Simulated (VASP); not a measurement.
## VN (rocksalt type): single point with PBEsol

VN (rocksalt type):

```
V N
1.0
     0.00000    1.82591    1.82591
     1.82591    0.00000    1.82591
     1.82591    1.82591    0.00000
V N
1 1
Direct
  0.00000 0.00000 0.00000
  0.50000 0.50000 0.50000
```

This cell differs from its parent crystal: volume scaled by 0.72.

- Program: VASP 6.6.1
- Task: single point
- Functional: PBEsol
- Potentials or basis: VASP PAW PBE potentials, release 64 (V_sv, N)
- Cutoff: 600 eV
- k mesh: 17 × 17 × 17
- Occupations: fermi-dirac, width 0.1 eV
- Spin: no spin polarisation

```json
{
  "Pressure": "228.4 GPa",
  "Band gap on the k mesh": "zero (band 9 reaches 19.23 eV, above the bottom of band 10 at 15.48 eV)"
}
```

Levels at points of the mesh, in eV from the Fermi level:
| k point | band 6 | band 7 | band 8 | band 9 | band 10 | band 11 | band 12 | band 13 |
| --- | --- | --- | --- | --- | --- | --- | --- | --- |
| (0.00, 0.00, 0.00) | -2.99 | -2.99 | -2.99 | -2.67 | -2.67 | -2.67 | -0.83 | -0.83 |

Run time: 20 s on 1 thread of Intel(R) Xeon(R) 6975P-C (Granite Rapids), on a shared host, peak memory 0.16 GiB.

Caveat: the PAW data sets were made with another functional, which shifts forces and pressure a little; the run has no spin polarisation.
